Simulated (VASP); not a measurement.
## PtS2: single point with PBE+D3(BJ)

PtS2, a slab with vacuum:

```
CELL_PARAMETERS angstrom
3.40000 0.00000 0.00000
-1.70000 2.94449 0.00000
0.00000 0.00000 32.00000
ATOMIC_POSITIONS crystal
Pt 0.00000 0.00000 0.50000
S 0.33333 0.66667 0.53780
S 0.66667 0.33333 0.46220
```

```yaml
Program: VASP 6.6.1
Task: single point
Functional: PBE
Dispersion: D3(BJ)
Potentials_or_basis: VASP PAW PBE potentials, release 64 (Pt, S)
Cutoff: 400 eV
k_mesh: 9 × 9 × 1
Occupations: gaussian, width 0.02 eV
Spin: no spin polarisation
```

```yaml
Largest_force: 1.742 eV/Å
Band_gap_on_the_k_mesh: 2.03 eV (least direct gap 2.10 eV)
Dispersion_energy_per_atom: -0.302 eV
```

Forces in eV/Å, atoms in the order of the input:
```
Pt   0.000  0.000  0.000
S    0.000  0.000  1.742
S    0.000  0.000 -1.742
```

Levels at points of the mesh, in eV from the valence-band top:
```
           k point  band 7  band 8  band 9  band 10  band 11  band 12  band 13  band 14  band 15  band 16
(0.00, 0.00, 0.00)   -3.39   -0.92   -0.87    -0.19    -0.19     3.76     3.76     5.58     5.61     6.28
```

Wall time 100 s on 1 thread of Intel Xeon 8481C (shared host), peak memory 0.34 GiB.

Caveat: spin-orbit coupling is left out, which moves the levels of the heavy elements.
